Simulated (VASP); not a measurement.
Write the native input for VASP 6.6.1 that does the following.

```yaml
Task: single point
Functional: PBE
Potentials_or_basis: VASP PAW PBE potentials, release 64 (Lu)
Cutoff: 520 eV
k_mesh: 15 × 15 × 15
Occupations: fermi-dirac, width 0.08 eV
Spin: no spin polarisation
Dipole_correction: no
Further_INCAR_settings: ALGO = Normal; EDIFF = 1e-06; NBANDS = 18
```

The structure of Lu lies in POSCAR:

```
Lu
1.0
   -1.9882100203      1.9882100203      1.9882100203
    1.9882100203     -1.9882100203      1.9882100203
    1.9882100203      1.9882100203     -1.9882100203
Lu
1
Direct
    0.0000000000      0.0000000000      0.0000000000
```

This cell differs from its parent crystal: volume scaled by 1.06.

The input as run:

INCAR

```
SYSTEM = Lu
PREC     = Accurate       ! precision mode
ENCUT    = 520            ! plane-wave cutoff, eV
EDIFF    = 1E-6           ! SCF threshold, eV
ISMEAR   = -1             ! smearing method
SIGMA    = 0.08           ! smearing width, eV
LREAL    = .False.        ! projectors in reciprocal space
LASPH    = .True.         ! aspherical terms in the spheres
NELM     = 80             ! most SCF steps
ALGO     = Normal         ! electronic algorithm
ISIF     = 2              ! what is computed and relaxed
LWAVE    = .False.        ! write WAVECAR
LCHARG   = .False.        ! write CHGCAR
GGA      = PE             ! functional
NBANDS   = 18             ! bands
```

KPOINTS

```
Automatic mesh
0
Gamma
  15 15 15
  0 0 0
```

Potentials or basis: VASP PAW PBE potentials, release 64 (Lu).

Run with:

```console
$ cat potpaw_PBE.64/Lu/POTCAR > POTCAR
$ mpirun -np 1 vasp_std > vasp.out
```

It gave:

| Item | Value |
| --- | --- |
| Pressure | -2.0 GPa |

It took 85 s on 1 thread of AMD EPYC 7R13, on a shared host, peak memory 0.19 GiB.
